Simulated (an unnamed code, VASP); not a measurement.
## One calculation of NiSO, two programs

```
Ni O S
1.0
     3.41441    0.00000    0.00000
    -1.70720    2.95697    0.00000
     0.00000    0.00000   29.09659
Ni O S
1 1 1
Direct
  0.33333 0.66667 0.30940
  0.66667 0.33333 0.33838
  0.66667 0.33333 0.28017
```

Alike in both runs: task single point; functional r2SCAN0; k mesh 6 × 6 × 1; no spin polarisation.

|  | VASP | unnamed code |
| --- | --- | --- |
| version | VASP 6.6.1 | unnamed code |
| potentials or method | VASP PAW PBE potentials, release 64 (Ni, O, S) | plane waves, PAW |
| plane-wave cutoff (eV) | 520 | 500 |
| occupations | gaussian, width 0.01 eV | fixed |
| valence electrons in the cell | 22 | 30 |

|  | VASP | unnamed code | unnamed code less VASP |
| --- | --- | --- | --- |
| gap on the k mesh at the Fermi level (eV) | 0.81 | 0.75 | -0.059 |
| rms of the force components (eV/Å) | 0.463 | 0.454 | -0.0090 |

VASP's potentials were made for PBE, not for r2SCAN0. Atom by atom the forces differ by 0.018 eV/Å (rms over components). VASP's potentials hold 22 valence electrons a cell and the unnamed code's 30, so a difference there can come from the potentials and not from the codes. The unnamed code's warnings: stress exchange threshold loose, stress scf threshold loose.

How long it took:

|  | VASP | unnamed code |
| --- | --- | --- |
| wall time | not given | 149 s |
| run on | 1 core | 4 threads |
| processor | Intel Xeon 6975P-C (Granite Rapids) | Intel Xeon Platinum 8488C (Sapphire Rapids) |
| launch command | `mpirun -np 1 vasp_std > vasp.out` | `dft run input.yaml --threads 4 --pin off --max-ram 5529MiB --backend cpu --events-out ev --progress --plain --runs-dir out` |

Each run was timed once on a host shared with other jobs, which can slow it. A run may also have computed things that aren't shown. The unnamed code was a development build.
